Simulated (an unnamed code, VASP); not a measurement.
**Cr2Si6Mo: VASP beside the unnamed code**

The input INCAR:

```
SYSTEM = Cr2Si6Mo
PREC = Accurate
ENCUT = 500
EDIFF = 1E-7
ISMEAR = 0
SIGMA = 0.1
LREAL = .FALSE.
LASPH = .TRUE.
NELM = 120
ALGO = Normal
ISIF = 3
LWAVE = .FALSE.
LCHARG = .FALSE.
GGA = PE
IBRION = 2
NSW = 90
EDIFFG = -0.04
GGA_COMPAT = .FALSE.
NELMIN = 4
```

Contents of KPOINTS:

```
Automatic mesh
0
G
  6 6 6
  0 0 0
```

The input POSCAR:

```
Cr2Si6Mo
1.0
    0.0000000000      3.8314328448      6.6429377062
    2.2184879928      0.0000000000      6.6429377062
    2.2184879928      3.8314328448      0.0000000000
Cr Si Mo
2 6 1
Direct
    0.8324162304      0.8324162304      0.1675837696
    0.1675837696      0.1675837696      0.8324162304
    0.1665480490      0.4947944356      0.5052055644
    0.5052055644      0.8334519510      0.1665480490
    0.8364105760      0.1635894240      0.8364105760
    0.4947944356      0.1665480490      0.8334519510
    0.8334519510      0.5052055644      0.4947944356
    0.1635894240      0.8364105760      0.1635894240
    0.5000000000      0.5000000000      0.5000000000
```

Input for the unnamed code:

```yaml
crystal:
  lattice:
    - [0.0, 3.8314328448, 6.6429377062]
    - [2.2184879928, 0.0, 6.6429377062]
    - [2.2184879928, 3.8314328448, 0.0]
  atoms:
    - { symbol: Cr, position: [0.8324162304, 0.8324162304, 0.1675837696] }
    - { symbol: Cr, position: [0.1675837696, 0.1675837696, 0.8324162304] }
    - { symbol: Si, position: [0.166548049, 0.4947944356, 0.5052055644] }
    - { symbol: Si, position: [0.5052055644, 0.833451951, 0.166548049] }
    - { symbol: Si, position: [0.836410576, 0.163589424, 0.836410576] }
    - { symbol: Si, position: [0.4947944356, 0.166548049, 0.833451951] }
    - { symbol: Si, position: [0.833451951, 0.5052055644, 0.4947944356] }
    - { symbol: Si, position: [0.163589424, 0.836410576, 0.163589424] }
    - { symbol: Mo, position: [0.5, 0.5, 0.5] }
basis:
  ecutwfc: 420
kpoints:
  mp_grid: { grid: [6, 6, 6] }
hamiltonian:
  xc: pbe
scf:
  occupations: { method: gaussian, width: 0.1 }
  lower_state_search: "off"
output:
  forces: true
  stress: true
  eigenvalues: true
relax:
  adjacent_minimum: "off"
  f_tol: 0.04
  max_steps: 70
  cell: { stress_tol: 0.4 }
```

Alike in both runs: task relaxation of cell and atoms; functional PBE; k mesh 6 × 6 × 6; occupations gaussian, width 0.1 eV; no spin polarisation.

|  | VASP | unnamed code |
| --- | --- | --- |
| version | VASP 6.6.1 | unnamed code |
| potentials or method | VASP PAW PBE potentials, release 64 (Cr_pv, Si, Mo_sv) | scalar-relativistic, plane waves, PAW |
| plane-wave cutoff (eV) | 500 | 420 |
| valence electrons in the cell | 62 | 66 |

The unnamed code gave:

| Quantity | Value |
| --- | --- |
| gap on the k mesh at the Fermi level, each at its own relaxed structure (eV) | none |
| relaxed volume (Å³/atom) | 12.54 |
| relaxed length of the cell vector where the two differ most in proportion (Å) | 4.427 |

Problem. Which values does VASP return?

Solution. gap on the k mesh at the Fermi level, each at its own relaxed structure (eV): none; relaxed volume (Å³/atom): 12.52; relaxed length of the cell vector where the two differ most in proportion (Å): 4.425.

A gap of «none» marks a metal or a gap that the smearing closes. VASP's potentials hold 62 valence electrons a cell and the unnamed code's 66, so a difference there can come from the potentials and not from the codes.

Cost of the runs:

|  | VASP | unnamed code |
| --- | --- | --- |
| wall time | not given | 5.8 s |
| run on | 1 core | 4 threads |
| processor | virtual AMD Turin | Intel Xeon 6975P-C (Granite Rapids) |
| launch command | `mpirun -np 1 vasp_std > vasp.out` | `dft run input.yaml --threads 4 --pin off --max-ram 8192MiB --backend cpu --events-out ev --progress --plain --runs-dir out` |

Each run was timed once on a host shared with other jobs, which can slow it. The unnamed code's time covers its whole relaxation, of 3 steps. The unnamed code was a development build. These times show the scale of the cost.
